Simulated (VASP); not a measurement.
Set up this calculation in VASP 6.6.1, as the native input.

| Item | Value |
| --- | --- |
| Task | single point |
| Functional | PBEsol |
| Potentials or basis | VASP PAW PBE potentials, release 64 (Ir) |
| Cutoff | 520 eV |
| k mesh | 21 × 21 × 12 |
| Occupations | gaussian, width 0.15 eV |
| Spin | collinear spin |
| Starting moments | [0.6, 0.6] μB |
| Fixed moment | 1.2 μB |
| Dipole correction | no |
| Further INCAR settings | ALGO = Normal; EDIFF = 1e-06; NBANDS = 20 |

The structure of Ir lies in POSCAR:

```
Ir
1.0
    2.8730332727      0.0000000000      0.0000000000
   -1.4365166364      2.4881198000      0.0000000000
    0.0000000000      0.0000000000      4.6580720957
Ir
2
Direct
    0.6666666667      0.3333333333      0.7500000000
    0.3333333333      0.6666666667      0.2500000000
```

This isn't the form of Ir at room conditions, which is fcc.

The input as run:

INCAR

```
SYSTEM = Ir
PREC = Accurate ; ENCUT = 520
EDIFF = 1E-6 ; ISMEAR = 0
SIGMA = 0.15 ; LREAL = .FALSE.
LASPH = .TRUE. ; NELM = 150
ALGO = Normal ; ISIF = 2
LWAVE = .FALSE. ; LCHARG = .FALSE.
ISPIN = 2 ; MAGMOM = 0.6 0.6
LORBIT = 11 ; NUPDOWN = 1.2
LMAXMIX = 4 ; GGA = PS
NBANDS = 20
```

KPOINTS

```
Automatic mesh
0
G
  21 21 12
  0 0 0
```

Potentials or basis: VASP PAW PBE potentials, release 64 (Ir).

Run with:

```bash
$ cat potpaw_PBE.64/Ir/POTCAR > POTCAR
$ mpirun -np 1 vasp_std > vasp.out
```

Results of the run:

```json
{"Pressure": "-39.0 GPa", "Net moment": "1.20 μB per cell", "Site moments": "Ir +0.59 μB", "Valence electrons inside the program's atomic spheres": "Ir 7.92"}
```

Caveat: the cell stands under tension; the PAW data sets were made with another functional, which shifts forces and pressure a little; the total moment is fixed, so each spin has its own Fermi level and the state may be an excited one.

It took 4.9 min on 1 thread of Intel Xeon 8259CL, on a shared host, peak memory 0.41 GiB.
